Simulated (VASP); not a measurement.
# EuNi3: single point with PBE

EuNi3:

```
Eu Ni
1.0
     3.83538    0.00000    0.00000
     0.00000    3.83538    0.00000
     0.00000    0.00000    3.83538
Eu Ni
1 3
Direct
  0.00000 0.00000 0.00000
  0.50000 0.00000 0.50000
  0.00000 0.50000 0.50000
  0.50000 0.50000 0.00000
```

```
Program                : VASP 6.6.1
Task                   : single point
Functional             : PBE
Potentials or basis    : VASP PAW PBE potentials, release 64 (Eu, Ni)
Cutoff                 : 520 eV
k mesh                 : 7 × 7 × 7
Occupations            : fermi-dirac, width 0.05 eV
Spin                   : collinear spin, ferromagnetic start
Starting moments       : [7.0, 1.0, 1.0, 1.0] μB
Dipole correction      : no
Further INCAR settings : ALGO = Normal; EDIFF = 1e-07; NBANDS = 36
```

The pressure is 6.4 GPa and the net moment is 5.94 μB per cell. The site moments are Eu +6.28; Ni -0.21 μB. The valence electrons inside the program's atomic spheres are Eu 14.98; Ni 9.24.

Levels at points of the mesh, in eV from the Fermi level:
Spin up:
```tsv
k point	band 24	band 25	band 26	band 27	band 28	band 29
(0.00, 0.00, 0.00)	-0.18	0.11	0.11	0.11	2.94	2.94
```
Spin down:
```tsv
k point	band 18	band 19	band 20	band 21	band 22	band 23
(0.00, 0.00, 0.00)	-0.17	-0.17	-0.17	3.04	3.04	3.04
```

Run time: 2.3 min on 1 thread of Oxide Virtual Turin-like Processor (shared host), peak memory 0.21 GiB.

Caveat: spin-orbit coupling is left out, which moves the levels of the heavy elements; without U or exact exchange the f levels are misplaced, which can close gaps and shift moments and volumes. The state reached can hang on the start; a lower one may exist.
